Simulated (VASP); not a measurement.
# Cr (Im-3m) in VASP: notebook

The runs below take Cr through single point, relaxation of cell and atoms, with PBE.

All numbers are computed with VASP 6.6.1; they aren't measurements. Logs are shortened: lines on timing, memory, paths and dates and some standing lists are left out, and cuts for length are marked.

## (1) The cell of the first run

The structure is cubic, space group Im-3m (No. 229). The conventional cell has a = 2.848 Å, b = 2.848 Å, c = 2.848 Å, α = 90.00°, β = 90.00°, γ = 90.00°. Cr (site symmetry m-3m) has 14 Cr at 2.47 to 2.85 Å within 3.3 Å.

## (2) Single point, PBE

INCAR reads:

```
PREC = Accurate
ENCUT = 520
EDIFF = 1E-6
ISMEAR = 0
SIGMA = 0.1
LREAL = False
LASPH = True
NELM = 80
ALGO = Normal
ISIF = 2
LWAVE = False
LCHARG = True
GGA = PE
LELF = True
LVHAR = True
NBANDS = 12
```

KPOINTS reads:

```
Automatic mesh
0
Gamma
  20 20 20
```

POSCAR reads:

```
Cr
1.0
   -1.4239150049      1.4239150049      1.4239150049
    1.4239150049     -1.4239150049      1.4239150049
    1.4239150049      1.4239150049     -1.4239150049
Cr
1
Direct
    0.0000000000      0.0000000000      0.0000000000
```

Potentials or basis: VASP PAW PBE potentials, release 64 (Cr_pv).

On the command line:

```sh
$ cat potpaw_PBE.64/Cr_pv/POTCAR > POTCAR
$ mpirun -np 1 vasp_std > vasp.out
```

OUTCAR:

```text
PREC = Accurate
   ENCUT = 520
   EDIFF = 1E-6
   ISMEAR = 0
   LREAL = False
   LASPH = True
   NELM = 80
   ISIF = 2
   GGA = PE

 ion  position               nearest neighbor table
   1  0.000  0.000  0.000-

  LATTYP: Found a body centered cubic cell.
 ALAT       =     2.8478300098

  Lattice vectors:

 A1 = (  -1.4239150049,   1.4239150049,   1.4239150049)
 A2 = (   1.4239150049,  -1.4239150049,   1.4239150049)
 A3 = (   1.4239150049,   1.4239150049,  -1.4239150049)

Analysis of symmetry for initial positions (statically):
=====================================================================
 Subroutine PRICEL returns:
 Original cell was already a primitive cell.

 Routine SETGRP: Setting up the symmetry group for a
 body centered cubic supercell.

 Subroutine GETGRP returns: Found 48 space group operations
 (whereof 48 operations were pure point group operations)
 out of a pool of 48 trial point group operations.

The static configuration has the point symmetry O_h .

Analysis of symmetry for dynamics (positions and initial velocities):
=====================================================================
 Subroutine PRICEL returns:
 Original cell was already a primitive cell.

 Routine SETGRP: Setting up the symmetry group for a
 body centered cubic supercell.

 Subroutine GETGRP returns: Found 48 space group operations
 (whereof 48 operations were pure point group operations)
 out of a pool of 48 trial point group operations.

The dynamic configuration has the point symmetry O_h .

 Subroutine INISYM returns: Found 48 space group operations
 (whereof 48 operations are pure point group operations),
 and found     1 'primitive' translations

----------------------------------------------------------------------------------------

                                     Primitive cell

  volume of cell :      11.5481

  direct lattice vectors                    reciprocal lattice vectors
    -1.423915005  1.423915005  1.423915005     0.000000000  0.351144554  0.351144554
     1.423915005 -1.423915005  1.423915005     0.351144554  0.000000000  0.351144554
     1.423915005  1.423915005 -1.423915005     0.351144554  0.351144554  0.000000000

  length of vectors
     2.466293134  2.466293134  2.466293134     0.496593391  0.496593391  0.496593391

  position of ions in fractional coordinates (direct lattice)
     0.000000000  0.000000000  0.000000000

  ion indices of the primitive-cell ions
   primitive index   ion index
                 1           1

----------------------------------------------------------------------------------------

 KPOINTS: Automatic mesh

Automatic generation of k-mesh.
 Grid dimensions read from file:
 generate k-points for:   20   20   20

 Generating k-lattice:

  Cartesian coordinates                     Fractional coordinates (reciprocal lattice)
     0.000000000  0.017557228  0.017557228     0.050000000  0.000000000  0.000000000
     0.017557228  0.000000000  0.017557228     0.000000000  0.050000000  0.000000000
     0.017557228  0.017557228  0.000000000     0.000000000  0.000000000  0.050000000

  Length of vectors
     0.024829670  0.024829670  0.024829670

  Shift w.r.t. Gamma in fractional coordinates (k-lattice)
     0.000000000  0.000000000  0.000000000

 Subroutine IBZKPT returns following result:
 ===========================================

 Found    256 irreducible k-points:

 Following reciprocal coordinates:
            Coordinates               Weight
  0.000000  0.000000  0.000000      1.000000
  0.050000  0.000000  0.000000     12.000000
  0.100000  0.000000  0.000000     12.000000
  0.150000  0.000000  0.000000     12.000000
  0.200000  0.000000  0.000000     12.000000
  0.250000  0.000000  0.000000     12.000000
[... 16 lines left out ...]
  0.200000  0.100000  0.000000     48.000000
  0.250000  0.100000  0.000000     48.000000
 [... further k-points ...]
   k-points           NKPTS =    256   k-points in BZ     NKDIM =    256   number of bands    NBANDS=     12
   number of dos      NEDOS =    301   number of ions     NIONS =      1
   total plane-waves  NPLWV =   5832
   dimension x,y,z NGX =    18 NGY =   18 NGZ =   18
   dimension x,y,z NGXF=    36 NGYF=   36 NGZF=   36
   ions per type =               1
   NGX,Y,Z   is equivalent  to a cutoff of  12.13, 12.13, 12.13 a.u.
   NGXF,Y,Z  is equivalent  to a cutoff of  24.27, 24.27, 24.27 a.u.
 SYSTEM =  unknown system
   PREC   = accura    normal or accurate (medium, high low for compatibility)
   ISTART =      0    job   : 0-new  1-cont  2-samecut
   ICHARG =      2    charge: 1-file 2-atom 10-const
   ISPIN  =      1    spin polarized calculation?
   LNONCOLLINEAR =      F non collinear calculations
   LSORBIT =      F    spin-orbit coupling
   LASPH  =      T    aspherical Exc in radial PAW
   ENCUT  =  520.0 eV  38.22 Ry    6.18 a.u.   4.59  4.59  4.59*2*pi/ulx,y,z
   NELM   =     80;   NELMIN=  2; NELMDL= -5     # of ELM steps
   EDIFF  = 0.1E-05   stopping-criterion for ELM
   LREAL  =      F    real-space projection
   EDIFFG = 0.1E-04   stopping-criterion for IOM
   NSW    =      0    number of steps for IOM
   IBRION =     -1    ionic relax: 0-MD 1-quasi-New 2-CG
   NFREE  =      0    steps in history (QN), initial steepest desc. (CG)
   ISIF   =      2    stress and relaxation
   ISYM   =      2    0-nonsym 1-usesym 2-fastsym
   POTIM  = 0.5000    time-step for ionic-motion
   TEBEG  =    0.0;   TEEND  =   0.0 temperature during run
   PSTRESS=    0.0 pullay stress
   NELECT =      12.0000    total number of electrons
   NUPDOWN=      -1.0000    fix difference up-down
   EMIN   =  10.00;   EMAX   =-10.00  energy-range for DOS
   EFERMI =   0.00;   METHOD = LEGACY
   ISMEAR =     0;   SIGMA  =   0.10  broadening in eV -4-tet -1-fermi 0-gaus
   EFERMI_NEDOS =   21; number of points for ismear=-14 and -15
   IALGO  =     38    algorithm
   IMIX   =      4    mixing-type and parameters
     AMIX     =   0.40;   BMIX     =  1.00
     AMIX_MAG =   1.60;   BMIX_MAG =  1.00
  volume/ion in A,a.u.               =      11.55        77.93
  Fermi-wavevector in a.u.,A,eV,Ry     =   1.658178  3.133502 37.409963  2.749555
  Thomas-Fermi vector in A             =   2.745804
   LORBIT       =      0    0 simple, 1 ext, 2 COOP (PROOUT), +10 PAW based schemes
   GGA     = PE    functional components
   LHFCALC =     F    Hartree Fock is set to
   AEXX    =    0.0000 exact exchange contribution
   IVDW    =     0    specifies the selected vdW correction
   LEPSILON=     F    determine dielectric tensor
   LRPA    =     F    only Hartree local field effects (RPA)
 non-spin polarized calculation
 Gauss-broadening in eV      SIGMA  =   0.10
  energy-cutoff  :      520.00
  volume of cell :       11.55
 maximum number of plane-waves:       322
   NGX =  9   NGY =  9   NGZ =  9

 number of electron      11.9999994 magnetization

 Free energy of the ion-electron system (eV)
  ---------------------------------------------------
  ext. energy  EPLUGINS =         0.00000000
  ---------------------------------------------------
  free energy    TOTEN  =        -9.51874460 eV

  energy without entropy =       -9.51530423  energy(sigma->0) =       -9.51702442

 E-fermi :  10.9944     XC(G=0): -13.6755

 val. band max:       10.9881344612   @ k =   0.4500   0.1000   0.0000
 cond. band min:      11.0046115662   @ k =  -0.1500   0.2000   0.1000
 fundamental gap:      0.0164771050
 Fermi energy:        10.9944165847

 k-point     1 :       0.0000    0.0000    0.0000
  band No.  band energies     occupation
      1     -31.7492      2.00000
      2     -31.7492      2.00000
      3     -31.7492      2.00000
      4       3.1184      2.00000
      5      10.0649      2.00000
      6      10.0649      2.00000
      7      10.0649      2.00000
      8      12.1194      0.00000
      9      12.1194      0.00000
     10      18.0825      0.00000
     11      33.2801      0.00000
     12      33.2801      0.00000

 k-point     2 :       0.0500    0.0000    0.0000
  band No.  band energies     occupation
      1     -31.7727      2.00000
      2     -31.7564      2.00000
      3     -31.7493      2.00000
      4       3.2286      2.00000
      5      10.0221      2.00000
      6      10.0583      2.00000
      7      10.1394      2.00000
      8      12.0705      0.00000
      9      12.1223      0.00000
     10      18.0825      0.00000
     11      33.0201      0.00000
     12      33.2515      0.00000

 k-point     3 :       0.1000    0.0000    0.0000
  band No.  band energies     occupation
      1     -31.8405      2.00000
      2     -31.7772      2.00000
      3     -31.7497      2.00000
      4       3.5519      2.00000
      5       9.8995      2.00000
      6      10.0284      2.00000
      7      10.3591      2.00000
      8      11.9499      0.00000
      9      12.1323      0.00000
     10      18.0824      0.00000
     11      32.2723      0.00000
     12      33.0953      0.00000

 k-point     4 :       0.1500    0.0000    0.0000
  band No.  band energies     occupation
      1     -31.9452      2.00000
      2     -31.8095      2.00000
      3     -31.7504      2.00000
      4       4.0639      2.00000
      5       9.7134      2.00000
      6       9.9536      2.00000
      7      10.7119      1.99994
      8      11.8249      0.00000
      9      12.1519      0.00000
     10      18.0823      0.00000
     11      31.0963      0.00000
     12      32.6626      0.00000

 k-point     5 :       0.2000    0.0000    0.0000
  band No.  band energies     occupation
      1     -32.0755      2.00000
      2     -31.8500      2.00000
      3     -31.7512      2.00000
      4       4.7170      2.00000
      5       9.4867      2.00000
      6       9.8353      2.00000
      7      11.1770      0.00981
      8      11.7643      0.00000
      9      12.1842      0.00000
     10      18.0821      0.00000
     11      29.5689      0.00000
     12      31.9143      0.00000

 k-point     6 :       0.2500    0.0000    0.0000
  band No.  band energies     occupation
      1     -32.2179      2.00000
      2     -31.8947      2.00000
      3     -31.7521      2.00000
      4       5.4235      2.00000
      5       9.2446      2.00000
      6       9.7504      2.00000
      7      11.7235      0.00000
      8      11.7907      0.00000
      9      12.2300      0.00000
     10      18.0818      0.00000
     11      27.8074      0.00000
     12      30.9902      0.00000

 k-point     7 :       0.3000    0.0000    0.0000
  band No.  band energies     occupation
      1     -32.3584      2.00000
      2     -31.9392      2.00000
      3     -31.7531      2.00000
      4       6.0378      2.00000
      5       9.0114      2.00000
      6       9.8590      2.00000
      7      11.8799      0.00000
      8      12.2870      0.00000
      9      12.3090      0.00000
     10      18.0813      0.00000
     11      25.9506      0.00000
     12      30.0604      0.00000

 k-point     8 :       0.3500    0.0000    0.0000
  band No.  band energies     occupation
      1     -32.4833      2.00000
      2     -31.9790      2.00000
      3     -31.7540      2.00000
      4       6.4091      2.00000
      5       8.8081      2.00000
      6      10.3060      2.00000
      7      11.9936      0.00000
      8      12.3487      0.00000
      9      12.8781      0.00000
     10      18.0805      0.00000
     11      24.1390      0.00000
     12      29.2432      0.00000
[... 166 lines left out ...]
 k-point    20 :       0.4500    0.0500    0.0000
  band No.  band energies     occupation
      1     -32.6526      2.00000
      2     -32.0422      2.00000
      3     -31.7644      2.00000
      4       6.6103      2.00000
      5       8.5395      2.00000
      6      11.5647      0.00000
      7      12.1076      0.00000
      8      12.6837      0.00000
      9      14.0453      0.00000
     10      18.0760      0.00000
     11      21.0133      0.00000
     12      27.9906      0.00000

 k-point    21 :       0.1000    0.1000    0.0000
  band No.  band energies     occupation
      1     -32.0017      2.00000
      2     -31.8088      2.00000
      3     -31.7714      2.00000
      4       4.3605      2.00000
      5       9.6906      2.00000
      6       9.7770      2.00000
      7      10.9731      1.23720
      8      11.7168      0.00000
      9      12.2158      0.00000
     10      18.0822      0.00000
     11      30.7789      0.00000
     12      31.9056      0.00000

 k-point    22 :       0.1500    0.1000    0.0000
  band No.  band energies     occupation
      1     -32.1186      2.00000
      2     -31.8480      2.00000
      3     -31.7782      2.00000
      4       4.9972      2.00000
      5       9.4870      2.00000
      6       9.6171      2.00000
      7      11.4667      0.00000
      8      11.6424      0.00000
      9      12.2855      0.00000
     10      18.0820      0.00000
     11      29.5221      0.00000
     12      30.9288      0.00000

 k-point    23 :       0.2000    0.1000    0.0000
  band No.  band energies     occupation
      1     -32.2444      2.00000
      2     -31.8974      2.00000
      3     -31.7816      2.00000
      4       5.6937      2.00000
      5       9.2459      2.00000
      6       9.5013      2.00000
      7      11.6507      0.00000
      8      12.0478      0.00000
      9      12.3674      0.00000
     10      18.0817      0.00000
     11      27.8837      0.00000
     12      30.0038      0.00000

 k-point    24 :       0.2500    0.1000    0.0000
  band No.  band energies     occupation
      1     -32.3676      2.00000
      2     -31.9486      2.00000
      3     -31.7839      2.00000
      4       6.3089      2.00000
      5       9.0165      2.00000
      6       9.5369      2.00000
      7      11.7433      0.00000
      8      12.3977      0.00000
      9      12.7334      0.00000
     10      18.0813      0.00000
     11      26.0594      0.00000
     12      29.1705      0.00000

 [... further k-points ...]
[... 5 lines left out ...]
  --------------------------------------------------------------------------------------
  -------------------------------------------------------------------------------------
  Total       -0.0822356     -0.0822356     -0.0822356      0.0000000      0.0000000     -0.0000000
  in kB      -11.4092824    -11.4092824    -11.4092824      0.0000000      0.0000000     -0.0000000
  external PRESSURE =     -11.4092824 kB  Pullay stress =       0.0000000 kB

 VOLUME and BASIS-vectors are now :
 -----------------------------------------------------------------------------
  energy-cutoff  :      520.00
  volume of cell :       11.55
      direct lattice vectors                 reciprocal lattice vectors
    -1.423915005  1.423915005  1.423915005     0.000000000  0.351144554  0.351144554
     1.423915005 -1.423915005  1.423915005     0.351144554  0.000000000  0.351144554
     1.423915005  1.423915005 -1.423915005     0.351144554  0.351144554  0.000000000

 POSITION                                       TOTAL-FORCE (eV/Angst)
 -----------------------------------------------------------------------------------
      0.00000      0.00000      0.00000         0.000000      0.000000      0.000000
 -----------------------------------------------------------------------------------
    total drift:                                0.000000      0.000000      0.000000

  FREE ENERGIE OF THE ION-ELECTRON SYSTEM (eV)
  ---------------------------------------------------
  free  energy   TOTEN  =        -9.5187445988 eV

  energy  without entropy=       -9.5153042337  energy(sigma->0) =       -9.51702442
```

Wall time 10 s (1 thread of Intel Xeon 6975P-C (Granite Rapids), shared host); peak memory 0.14 GiB.

What came out:

```
Free energy            : -9.5187 eV
Pressure               : -1.1 GPa
Band gap on the k mesh : zero (band 6 reaches 13.42 eV, above the bottom of band 7 at 10.06 eV)
```

Levels at points of the mesh, in eV from the Fermi level:
```tsv
k point	band 4	band 5	band 6	band 7	band 8	band 9
(0.00, 0.00, 0.00)	-7.88	-0.93	-0.93	-0.93	1.12	1.12
(0.50, 0.00, 0.00)	-4.45	-2.48	1.10	1.12	1.46	2.82
(0.50, 0.50, 0.50)	-4.33	-4.33	2.43	2.43	2.43	7.08
```

Caveat: the run has no spin polarisation.

[end of part 1 of 2]
